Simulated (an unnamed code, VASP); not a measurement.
# VPdC4N4 in VASP and in the unnamed code

```xyz
10
Lattice="6.0701 0.0000 0.0000 0.0000 6.0701 0.0000 0.0000 0.0000 6.0701" Properties=species:S:1:pos:R:3 pbc="T T T"
V     0.0000    0.0000    0.0000
Pd    3.0351    3.0351    3.0351
C     1.1547    1.1547    1.1547
C     1.1547    4.9155    4.9155
C     4.9155    1.1547    4.9155
C     4.9155    4.9155    1.1547
N     1.8330    1.8330    1.8330
N     1.8330    4.2371    4.2371
N     4.2371    1.8330    4.2371
N     4.2371    4.2371    1.8330
```

Alike in both runs: functional PBE; k mesh 4 × 4 × 4; occupations gaussian, width 0.1 eV; collinear spin.

The unnamed code relaxed the structure, and its values are those at the end. VASP's run is a single point on that final structure, the one shown.

|  | VASP | unnamed code |
| --- | --- | --- |
| version | VASP 6.6.1 | unnamed code |
| potentials or method | VASP PAW PBE potentials, release 64 (V_sv, Pd, C, N) | scalar-relativistic, plane waves, PAW |
| plane-wave cutoff (eV) | 520 | 420 |
| valence electrons in the cell | 59 | 67 |

```tsv
	VASP	unnamed code	unnamed code less VASP
gap on the k mesh at the Fermi level (eV)	none	none	-
pressure (GPa)	0.6	0.3	-0.31
rms of the force components (eV/Å)	0.170	0.011	-0.1594
net moment per atom (μB)	0.10	0.10	0.000
size of the moment on the site where the two differ most (μB)	1.56	1.23	-0.324
```

Site moments also hang on the region over which each program counts them. A gap of «none» marks a metal or a gap that the smearing closes. One of these differences is far larger than is usual between the two programs; its cause wasn't traced. VASP's potentials hold 59 valence electrons a cell and the unnamed code's 67, so a difference there can come from the potentials and not from the codes.

Noted on VASP's run: the standard files for N, O and F lose accuracy on very short bonds.

Run times:

- unnamed code: 33 s of wall time on 1 thread of an AMD EPYC 9R45 (Zen 5), started by `dft run input.yaml --threads 1 --pin off --max-ram 2560MiB --backend cpu --events-out ev --progress --plain --runs-dir out`.

Each run was timed once on a shared host, so it is rough. The unnamed code's time covers its whole relaxation, of 5 steps. The unnamed code was a development build.
